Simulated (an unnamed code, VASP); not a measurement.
## Two plane-wave programs on ZrB2

File INCAR:

```
SYSTEM = ZrB2
ALGO     = Normal         ! electronic algorithm
EDIFF    = 1E-7           ! SCF threshold, eV
EDIFFG   = -0.04          ! ionic threshold
ENCUT    = 600            ! plane-wave cutoff, eV
GGA      = PE             ! functional
IBRION   = 2              ! ionic algorithm
ISIF     = 3              ! what is computed and relaxed
ISMEAR   = 0              ! smearing method
LASPH    = .True.         ! aspherical terms in the spheres
LCHARG   = .False.        ! write CHGCAR
LREAL    = .False.        ! projectors in reciprocal space
LWAVE    = .False.        ! write WAVECAR
NELM     = 80             ! most SCF steps
NSW      = 90             ! ionic steps
PREC     = Accurate       ! precision mode
SIGMA    = 0.1            ! smearing width, eV
```

The input KPOINTS:

```
k-points
0
Gamma
  6 6 6
  0 0 0
```

The input POSCAR:

```
ZrB2
1.0
    0.0000000000      2.4817508606      2.4817508606
    2.4817508606      0.0000000000      2.4817508606
    2.4817508606      2.4817508606      0.0000000000
Zr B
1 2
Direct
    0.0000000000      0.0000000000      0.0000000000
    0.2500000000      0.2500000000      0.2500000000
    0.7500000000      0.7500000000      0.7500000000
```

Input for the unnamed code:

```yaml
crystal:
  lattice:
    - [0.0, 2.4817508606, 2.4817508606]
    - [2.4817508606, 0.0, 2.4817508606]
    - [2.4817508606, 2.4817508606, 0.0]
  atoms:
    - { symbol: Zr, position: [0.0, 0.0, 0.0] }
    - { symbol: B, position: [0.25, 0.25, 0.25] }
    - { symbol: B, position: [0.75, 0.75, 0.75] }
basis:
  ecutwfc: 420
kpoints:
  mp_grid: { grid: [6, 6, 6] }
hamiltonian:
  xc: pbe
scf:
  occupations: { method: gaussian, width: 0.1 }
  lower_state_search: "off"
output:
  forces: true
  stress: true
  eigenvalues: true
relax:
  adjacent_minimum: "off"
  f_tol: 0.04
  max_steps: 70
  cell: { stress_tol: 0.4 }
```

Alike in both runs: task relaxation of cell and atoms; functional PBE; k mesh 6 × 6 × 6; occupations gaussian, width 0.1 eV; no spin polarisation.

```csv
,VASP,unnamed code
version,VASP 6.6.1,unnamed code
potentials or method,"VASP PAW PBE potentials, release 64 (Zr_sv, B), cutoff 600 eV","scalar-relativistic, plane waves, PAW"
valence electrons in the cell,18,18
```

```tsv
	VASP	unnamed code	unnamed code less VASP
gap on the k mesh at the Fermi level, each at its own relaxed structure (eV)	none	none	-
relaxed volume (Å³/atom)	13.70	13.66	-0.043
relaxed length of the cell vector where the two differ most in proportion (Å)	3.874	3.870	-0.0040
```

A gap of «none» marks a metal or a gap that the smearing closes.

The k mesh is coarse, so the values compare programs but aren't converged. Noted on VASP's run: the volume moved by over 15 %.

How long it took:

|  | unnamed code | VASP |
| --- | --- | --- |
| wall time | 14 s | not given |
| run on | 1 thread | 1 core |
| processor | not recorded | Intel Xeon 8259CL |
| launch command | `dft run input.yaml --threads 1 --pin off --max-ram 2560MiB --backend cpu --events-out ev --progress --plain --runs-dir out` | `mpirun -np 1 vasp_std > vasp.out` |

Each time is that of a single run on a shared host, so it is rough. The unnamed code's time covers its whole relaxation, of 8 steps. The unnamed code was a development build. These times show the scale of the cost.
